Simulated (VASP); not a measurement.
Runs of VASP 6.6.1 on Ir. The structure is that of space group Fm-3m (No. 225), or close to it. The cells are those of the table. 

```csv
task,cell,gap on the mesh (eV),pressure (GPa)
relaxation of cell and atoms,"relaxed from a = 2.741 Å, angles 60.0°, 1 atom",none,0.0
single point,"a = 2.681 Å, angles 60.0°, 1 atom",none,26.0
single point,"a = 2.652 Å, angles 60.0°, 1 atom",none,42.7
single point,"a = 2.764 Å, angles 60.0°, 1 atom",none,(a)
```

Alike in all rows: level PBE; potentials or basis VASP PAW PBE potentials, release 64 (Ir); no spin polarisation; k mesh 18 × 18 × 18; cutoff (eV) 500; smearing methfessel-paxton 0.2 eV.

Estimate the missing entries.

(a) -9.2.

Caveats: spin-orbit coupling is left out, which moves the levels of the heavy elements; the cell stands under pressure (at least some runs); the cell stands under tension (at least some runs).

A k mesh can miss the band edges, and the runs leave out spin-orbit coupling on Ir.

A gap of «none» marks levels without a gap at the run's occupations.

Wall times: PBE cell relaxation, 20 s; PBE single point (3 runs), 10 to 43 s each. They ran on one MPI rank of Intel Xeon 8481C. Launch command: `mpirun -np 1 vasp_std > vasp.out`. Each time covers all that its run computed. The hosts were shared with other jobs.
